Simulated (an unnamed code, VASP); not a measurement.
One calculation of Ge2Sb2O, two programs

```
CELL_PARAMETERS angstrom
-2.88495 2.88495 3.55411
2.88495 -2.88495 3.55411
2.88495 2.88495 -3.55411
ATOMIC_POSITIONS crystal
Ge 0.75000 0.25000 0.50000
Ge 0.25000 0.75000 0.50000
Sb 0.71985 0.71985 0.00000
Sb 0.28015 0.28015 0.00000
O 0.00000 0.00000 0.00000
```

Change from the starting cell: species swapped into the EuGe2Au2 type (I4/mmm, No. 139).

Alike in both runs: functional PBE; k mesh 10 × 10 × 10; occupations gaussian, width 0.1 eV; no spin polarisation.

The unnamed code relaxed the structure, and its values are those at the end. VASP's run is a single point on that final structure, the one shown.

```csv
,VASP,unnamed code
version,VASP 6.6.1,unnamed code
potentials or method,"VASP PAW PBE potentials, release 64 (Ge_d, Sb, O)","scalar-relativistic, plane waves, PAW"
plane-wave cutoff (eV),520,420
valence electrons in the cell,44,64
```

|  | VASP | unnamed code | unnamed code less VASP |
| --- | --- | --- | --- |
| gap on the k mesh at the Fermi level (eV) | none | none | - |
| pressure (GPa) | 0.0 | 0.0 | -0.02 |
| rms of the force components (eV/Å) | 0.012 | 0.000 | -0.0120 |

A gap of «none» marks a metal or a gap that the smearing closes. VASP's potentials hold 44 valence electrons a cell and the unnamed code's 64, so a difference there can come from the potentials and not from the codes.

Neither program's run includes spin-orbit coupling.

Time and hardware:

|  | unnamed code | VASP |
| --- | --- | --- |
| wall time | 110 s | not given |
| run on | 1 thread | 1 core |
| processor | Intel Xeon Platinum 8259CL (Skylake/Cascade Lake) | virtual AMD Turin |
| launch command | `dft run input.yaml --threads 1 --pin off --max-ram 2560MiB --backend cpu --events-out ev --progress --plain --runs-dir out` | `mpirun -np 1 vasp_std > vasp.out` |

Each run was timed once on a shared host, so it is rough. The unnamed code's time covers its whole relaxation, of 5 steps. The unnamed code was a development build. These times show the scale of the cost.
